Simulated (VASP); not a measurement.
Runs of VASP 6.6.1 on NaCl. The structure is that of space group Fm-3m (No. 225), or close to it. The cells are those of the table. 

```tsv
level	cell	smearing	gap on the mesh (eV)	pressure (GPa)
r2SCAN	a = 3.931, b = 3.931, c = 3.845 Å, angles 60.7, 60.7, 58.6°, 2 atoms	gaussian 0.01 eV	(a)	1.4
r2SCAN	a = 3.977, b = 3.977, c = 4.003 Å, angles 59.8, 59.8, 60.4°, 2 atoms	gaussian 0.01 eV	(b)	-0.6
r2SCAN	a = 3.944, b = 3.944, c = 3.884 Å, angles 60.5, 60.5, 59.0°, 2 atoms	gaussian 0.01 eV	(c)	0.8
PBE	a = 3.954, b = 3.954, c = 3.924 Å, angles 60.2, 60.2, 59.5°, 2 atoms	fermi-dirac 0.02 eV	5.23	1.7
PBE	a = 3.977, b = 3.977, c = 4.003 Å, angles 59.8, 59.8, 60.4°, 2 atoms	fermi-dirac 0.02 eV	5.11	0.8
```

Alike in all rows: task single point; potentials or basis VASP PAW PBE potentials, release 64 (Na_pv, Cl); no spin polarisation; k mesh 8 × 8 × 8; cutoff (eV) 520.

Estimate the missing entries.

(a) 6.19; (b) 5.93; (c) 6.12.

Caveats: the PAW data sets were made with another functional, which shifts forces and pressure a little (at least some runs).

A k mesh can miss the band edges.

Wall-clock times with 2 atoms in the input: PBE single point (2 runs), 18 s each; r2SCAN single point (3 runs), 80 to 96 s each. They ran on one MPI rank of AMD EPYC 9R45 (Zen 5). Launch command: `mpirun -np 1 vasp_std > vasp.out`. Each time covers all that its run computed. The hosts were shared with other jobs.
